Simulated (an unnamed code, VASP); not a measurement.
**Ge in VASP and in the unnamed code**

```xyz
4
Lattice="4.0227 0.0000 0.0000 -2.0113 3.4838 0.0000 0.0000 0.0000 18.8685" Properties=species:S:1:pos:R:3 pbc="T T T"
Ge    0.0000    2.3225    5.1843
Ge    2.0113    1.1613    4.5000
Ge   -0.6704    4.2579   10.1185
Ge    1.3409    3.0967    9.4343
```

Alike in both runs: task single point; functional PBE; dispersion D3(BJ); k mesh 9 × 9 × 1; occupations gaussian, width 0.1 eV; no spin polarisation.

|  | VASP | unnamed code |
| --- | --- | --- |
| version | VASP 6.6.1 | unnamed code |
| potentials or method | VASP PAW PBE potentials, release 64 (Ge_d) | scalar-relativistic, plane waves, PAW |
| plane-wave cutoff (eV) | 520 | 420 |
| valence electrons in the cell | 56 | 56 |

```tsv
	VASP	unnamed code	unnamed code less VASP
gap on the k mesh at the Fermi level (eV)	0.13	0.13	0.000
least direct gap on the mesh (eV)	0.13	0.13	0.000
rms of the force components (eV/Å)	0.048	0.048	+0.0003
```

Atom by atom the forces differ by 0.001 eV/Å (rms over components).

How long it took:

|  | VASP | unnamed code |
| --- | --- | --- |
| wall time | not given | 8.1 s |
| run on | 1 core | 1 thread |
| processor | Intel Xeon 6975P-C (Granite Rapids) | Intel Xeon 6975P-C (Granite Rapids) |
| launch command | `mpirun -np 1 vasp_std > vasp.out` | `dft run input.yaml --threads 1 --pin off --max-ram 3072MiB --backend cpu --events-out ev --progress --plain --runs-dir out` |

Each run was timed once on a host shared with other jobs, which can slow it. A run may also have computed things that aren't shown. The unnamed code was a development build.
